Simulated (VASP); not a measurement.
# P in VASP: notebook

The runs below take P through single point, with PBEsol.

Everything below comes from runs of VASP 6.6.1. Logs are shortened: lines on timing, memory, paths and dates and some standing lists are left out, and cuts for length are marked.

## Step 1: The cell of the first run

The typed cell holds 2 atoms: a = 2.532 Å, b = 2.532 Å, c = 4.793 Å, α = 90.00°, β = 90.00°, γ = 90.00°.

## Step 2: Single point, PBEsol (strain +0.040 along x and y, +0.000 along z)

File INCAR:

```
SYSTEM = P
PREC = Accurate ; ENCUT = 520
EDIFF = 1E-7 ; ISMEAR = 0
SIGMA = 0.15 ; LREAL = .False.
LASPH = .True. ; NELM = 60
ALGO = Normal ; ISIF = 2
LWAVE = .False. ; LCHARG = .False.
GGA = PS ; NBANDS = 12
```

File KPOINTS:

```
regular mesh
0
Gamma
  24 24 12
  0 0 0
```

File POSCAR:

```
P
1.0
    2.5321266498      0.0000000000      0.0052449062
    0.0000000000      2.5320105085      0.0000000000
   -0.0102982953      0.0000000000      4.7929475527
P
2
Direct
    0.0000000000      0.0000000000      0.2500000000
    1.0000000000      0.0000000000      0.7500000000
```

Potentials or basis: VASP PAW PBE potentials, release 64 (P).

Started as:

```console
> cat potpaw_PBE.64/P/POTCAR > POTCAR
> mpirun -np 1 vasp_std > vasp.out
```

OUTCAR:

```text
SYSTEM = P
   PREC = Accurate
   ENCUT = 520
   EDIFF = 1E-7
   ISMEAR = 0
   LREAL = .False.
   LASPH = .True.
   NELM = 60
   ISIF = 2
   GGA = PS

 ion  position               nearest neighbor table
   1  0.000  0.000  0.250-   2 2.40   2 2.40
   2  0.000  0.000  0.750-   1 2.40   1 2.40

  LATTYP: Found a simple monoclinic cell.
 ALAT       =     2.5321320818
 B/A-ratio  =     0.9999519878
 C/A-ratio  =     1.8928548992
 COS(beta)  =    -0.0000772904

  Lattice vectors:

 A1 = (   2.5321266498,   0.0000000000,   0.0052449062)
 A2 = (   0.0000000000,   2.5320105085,   0.0000000000)
 A3 = (  -0.0102982953,   0.0000000000,   4.7929475527)

Analysis of symmetry for initial positions (statically):
=====================================================================
 Subroutine PRICEL returns following result:

  LATTYP: Found a simple monoclinic cell.
 ALAT       =     2.3964793082
 B/A-ratio  =     1.0565542961
 C/A-ratio  =     1.0566050260
 COS(beta)  =    -0.0000772904

  Lattice vectors:

 A1 = (  -0.0051491476,   0.0000000000,   2.3964737764)
 A2 = (   0.0000000000,  -2.5320105085,   0.0000000000)
 A3 = (   2.5321266498,   0.0000000000,   0.0052449062)

   2 primitive cells build up your supercell.

 Routine SETGRP: Setting up the symmetry group for a
 simple monoclinic supercell.

 Subroutine GETGRP returns: Found  4 space group operations
 (whereof  4 operations were pure point group operations)
 out of a pool of  4 trial point group operations.

The static configuration has the point symmetry C_2h.

Analysis of symmetry for dynamics (positions and initial velocities):
=====================================================================
 Subroutine PRICEL returns following result:

  LATTYP: Found a simple monoclinic cell.
 ALAT       =     2.3964793082
 B/A-ratio  =     1.0565542961
 C/A-ratio  =     1.0566050260
 COS(beta)  =    -0.0000772904

  Lattice vectors:

 A1 = (  -0.0051491476,   0.0000000000,   2.3964737764)
 A2 = (   0.0000000000,  -2.5320105085,   0.0000000000)
 A3 = (   2.5321266498,   0.0000000000,   0.0052449062)

   2 primitive cells build up your supercell.

 Routine SETGRP: Setting up the symmetry group for a
 simple monoclinic supercell.

 Subroutine GETGRP returns: Found  4 space group operations
[... 105 lines left out ...]
   IBRION =     -1    ionic relax: 0-MD 1-quasi-New 2-CG
   NFREE  =      0    steps in history (QN), initial steepest desc. (CG)
   ISIF   =      2    stress and relaxation
   ISYM   =      2    0-nonsym 1-usesym 2-fastsym
   POTIM  = 0.5000    time-step for ionic-motion
   TEBEG  =    0.0;   TEEND  =   0.0 temperature during run
   PSTRESS=    0.0 pullay stress
   NELECT =      10.0000    total number of electrons
   NUPDOWN=      -1.0000    fix difference up-down
   EMIN   =  10.00;   EMAX   =-10.00  energy-range for DOS
   EFERMI =   0.00;   METHOD = LEGACY
   ISMEAR =     0;   SIGMA  =   0.15  broadening in eV -4-tet -1-fermi 0-gaus
   EFERMI_NEDOS =   21; number of points for ismear=-14 and -15
   IALGO  =     38    algorithm
   IMIX   =      4    mixing-type and parameters
     AMIX     =   0.40;   BMIX     =  1.00
     AMIX_MAG =   1.60;   BMIX_MAG =  1.00
  volume/ion in A,a.u.               =      15.36       103.69
  Fermi-wavevector in a.u.,A,eV,Ry     =   1.126046  2.127919 17.251925  1.267981
  Thomas-Fermi vector in A             =   2.262726
   LORBIT       =      0    0 simple, 1 ext, 2 COOP (PROOUT), +10 PAW based schemes
   GGA     = PS    functional components
   LHFCALC =     F    Hartree Fock is set to
   AEXX    =    0.0000 exact exchange contribution
   IVDW    =     0    specifies the selected vdW correction
   LEPSILON=     F    determine dielectric tensor
   LRPA    =     F    only Hartree local field effects (RPA)
 non-spin polarized calculation
 Gauss-broadening in eV      SIGMA  =   0.15
  energy-cutoff  :      520.00
  volume of cell :       30.73
 maximum number of plane-waves:       858
   NGX =  9   NGY =  9   NGZ = 17

 number of electron      10.0000000 magnetization

 number of electron       9.9999998 magnetization

 Free energy of the ion-electron system (eV)
  ---------------------------------------------------
  ext. energy  EPLUGINS =         0.00000000
  ---------------------------------------------------
  free energy    TOTEN  =       -11.45269375 eV

  energy without entropy =      -11.44586420  energy(sigma->0) =      -11.44927897

 E-fermi :   8.7909     XC(G=0): -11.1440

 val. band max:        8.7865440826   @ k =   0.1250   0.1667   0.3333
 cond. band min:       8.7928137749   @ k =   0.2500   0.4583   0.2500
 fundamental gap:      0.0062696923
 Fermi energy:         8.7909031567

 k-point     1 :       0.0000    0.0000    0.0000
  band No.  band energies     occupation
      1      -7.1592      2.00000
      2      -2.3685      2.00000
      3       0.5038      2.00000
      4      12.8299      0.00000
      5      12.8317      0.00000
      6      15.0747      0.00000
      7      15.4114      0.00000
      8      15.8871      0.00000
      9      15.9751      0.00000
     10      15.9768      0.00000
     11      18.4482      0.00000
     12      22.1908      0.00000
[... 331 lines left out ...]
 k-point    24 :       0.4167    0.0417    0.0000
  band No.  band energies     occupation
      1      -3.9327      2.00000
      2       1.0449      2.00000
      3       1.4681      2.00000
      4       3.1063      2.00000
      5       5.4160      2.00000
      6      10.7458      0.00000
      7      14.4165      0.00000
      8      17.1960      0.00000
      9      17.6332      0.00000
     10      18.3449      0.00000
     11      22.0471      0.00000
     12      23.6674      0.00000

 [... further k-points ...]

------------------------ aborting loop because EDIFF is reached ----------------------------------------

  FORCE on cell =-STRESS in cart. coord.  units (eV):
  Direction    XX          YY          ZZ          XY          YZ          ZX
  --------------------------------------------------------------------------------------
  -------------------------------------------------------------------------------------
  Total       -2.0957989     -2.0940260     -0.1077518      0.0000000      0.0000000     -0.0032241
  in kB     -109.2709343   -109.1784979     -5.6179722      0.0000000      0.0000000     -0.1680984
  external PRESSURE =     -74.6891348 kB  Pullay stress =       0.0000000 kB

 VOLUME and BASIS-vectors are now :
 -----------------------------------------------------------------------------
  energy-cutoff  :      520.00
  volume of cell :       30.73
      direct lattice vectors                 reciprocal lattice vectors
     2.532126650  0.000000000  0.005244906     0.394923196  0.000000000  0.000848546
     0.000000000  2.532010508  0.000000000     0.000000000  0.394943069  0.000000000
    -0.010298295  0.000000000  4.792947553    -0.000432163  0.000000000  0.208638951

 POSITION                                       TOTAL-FORCE (eV/Angst)
 -----------------------------------------------------------------------------------
     -0.00257      0.00000      1.19824        -0.000000     -0.000000     -0.000000
     -0.00772      0.00000      3.59471         0.000000      0.000000      0.000000
 -----------------------------------------------------------------------------------
    total drift:                                0.000000      0.000000     -0.000000

  FREE ENERGIE OF THE ION-ELECTRON SYSTEM (eV)
  ---------------------------------------------------
  free  energy   TOTEN  =       -11.4526937475 eV

  energy  without entropy=      -11.4458642008  energy(sigma->0) =      -11.44927897
```

stdout:

```text
POSCAR found type information on POSCAR P
 POSCAR found :  1 types and       2 ions
 scaLAPACK will be used
 -----------------------------------------------------------------------------
|                                                                             |
|                                                                             |
|     You enforced a specific xc type in the INCAR file but a different       |
|     I HOPE YOU KNOW WHAT YOU ARE DOING!                                     |
|                                                                             |
 -----------------------------------------------------------------------------

 LDA part: xc-table for (Slater+PW92), standard interpolation
 POSCAR, INCAR and KPOINTS ok, starting setup
 FFT: planning ... GRIDC
 FFT: planning ... GRID_SOFT
 FFT: planning ... GRID
 WAVECAR not read
 entering main loop
```

It took 3.7 min on 1 thread of AMD EPYC 9R45 (Zen 5), shared host; peak memory 0.55 GiB.

What came out:

* Free energy: -11.4527 eV
* Pressure: -7.5 GPa
* Band gap on the k mesh: zero (bands 5 and 6 overlap by 9.09 eV)

Stress tensor (GPa, compression positive):
```
-10.93   0.00  -0.02
  0.00 -10.92   0.00
 -0.02   0.00  -0.56
```

Caveat: the cell differs from its parent crystal (strain +0.040 along x and y, +0.000 along z); the stress differs along the axes, from -11 to -1 GPa; the PAW data sets were made with another functional, which shifts forces and pressure a little.

## Step 3: Single point, PBEsol (strain +0.080 along x and y, +0.000 along z)

File INCAR:

```
  PREC = Accurate
  ENCUT = 520
  EDIFF = 1E-7
  ISMEAR = 0
  SIGMA = 0.15
  LREAL = F
  LASPH = T
  NELM = 80
  ALGO = Normal
  ISIF = 2
  LWAVE = F
  LCHARG = F
  GGA = PS
  NBANDS = 12
```

File KPOINTS:

```
Automatic mesh
0
Gamma
  24 24 12
```

File POSCAR:

```
P
1.0
    2.6295161364      0.0000000000      0.0052449062
    0.0000000000      2.6293955280      0.0000000000
   -0.0106943836      0.0000000000      4.7929475527
P
2
Direct
    0.0000000000      0.0000000000      0.2500000000
    1.0000000000      0.0000000000      0.7500000000
```

Potentials or basis: VASP PAW PBE potentials, release 64 (P).

Started as:

```console
> cat potpaw_PBE.64/P/POTCAR > POTCAR
> mpirun -np 1 vasp_std > vasp.out
```

Wall time 4.5 min (1 thread of AMD EPYC 9R45 (Zen 5), shared host); peak memory 0.58 GiB.

Results (log left out):

```
Free energy            : -11.2340 eV
Pressure               : -12.1 GPa
Band gap on the k mesh : zero (bands 5 and 6 overlap by 8.04 eV)
```

Stress tensor (GPa, compression positive):
```
-17.39   0.00  -0.02
  0.00 -17.39   0.00
 -0.02   0.00  -1.66
```

Levels at points of the mesh, in eV from the Fermi level:
| k point | band 3 | band 4 | band 5 | band 6 | band 7 | band 8 |
| --- | --- | --- | --- | --- | --- | --- |
| (0.00, 0.00, 0.00) | -7.72 | 3.28 | 3.28 | 6.47 | 6.47 | 6.54 |
| (0.50, 0.00, 0.00) | -6.86 | -5.27 | -3.63 | 1.79 | 5.30 | 8.27 |
| (0.00, 0.50, 0.00) | -6.86 | -5.27 | -3.63 | 1.79 | 5.29 | 8.26 |
| (0.50, 0.50, 0.00) | -4.87 | -3.09 | -2.80 | -1.29 | -1.29 | 1.58 |
| (0.00, 0.00, 0.50) | -1.61 | -1.61 | 4.46 | 4.46 | 4.46 | 4.46 |
| (0.50, 0.00, 0.50) | -6.16 | -6.16 | 0.97 | 0.97 | 6.41 | 6.41 |
| (0.00, 0.50, 0.50) | -6.16 | -6.16 | 0.97 | 0.97 | 6.41 | 6.41 |
| (0.50, 0.50, 0.50) | -3.58 | -3.58 | -3.58 | -3.58 | 3.06 | 3.06 |

Caveat: the cell differs from its parent crystal (strain +0.080 along x and y, +0.000 along z); the stress differs along the axes, from -17 to -2 GPa; the PAW data sets were made with another functional, which shifts forces and pressure a little.
